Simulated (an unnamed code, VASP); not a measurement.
# FePt in VASP and in the unnamed code

```
CELL_PARAMETERS angstrom
2.72350 0.00000 0.00000
0.00000 2.72350 0.00000
0.00000 0.00000 3.72000
ATOMIC_POSITIONS crystal
Fe 0.00000 0.00000 0.00000
Pt 0.50000 0.50000 0.50000
```

Alike in both runs: functional PBE; k mesh 12 × 12 × 9; occupations fermi-dirac, width 0.05 eV; collinear spin.

The unnamed code relaxed the structure, and its values are those at the end. VASP's run is a single point on that final structure, the one shown.

|  | VASP | unnamed code |
| --- | --- | --- |
| version | VASP 6.6.1 | unnamed code |
| potentials or method | VASP PAW PBE potentials, release 64 (Fe, Pt) | plane-wave PAW, scalar-relativistic |
| plane-wave cutoff (eV) | 520 | 420 |
| valence electrons in the cell | 18 | 34 |

```csv
,VASP,unnamed code,unnamed code less VASP
pressure (GPa),3.1,3.6,+0.47
net moment per atom (μB),1.64,1.65,+0.004
size of the moment on the site where the two differ most (μB),0.33,0.39,+0.059
```

Site moments also hang on the region over which each program counts them. VASP's potentials hold 18 valence electrons a cell and the unnamed code's 34, so a difference there can come from the potentials and not from the codes. The unnamed code's warnings: stress scf threshold loose.

Spin-orbit coupling is off throughout.

Time and hardware:

- unnamed code: 18 s of wall time on 1 thread of an Arm Neoverse V2, started by `dft run input.yaml --threads 1 --pin off --max-ram 3072MiB --backend cpu --events-out ev --progress --plain --runs-dir out`.

Each run was timed once on a host shared with other jobs, which can slow it. The unnamed code's time covers its whole relaxation. The unnamed code was a development build.
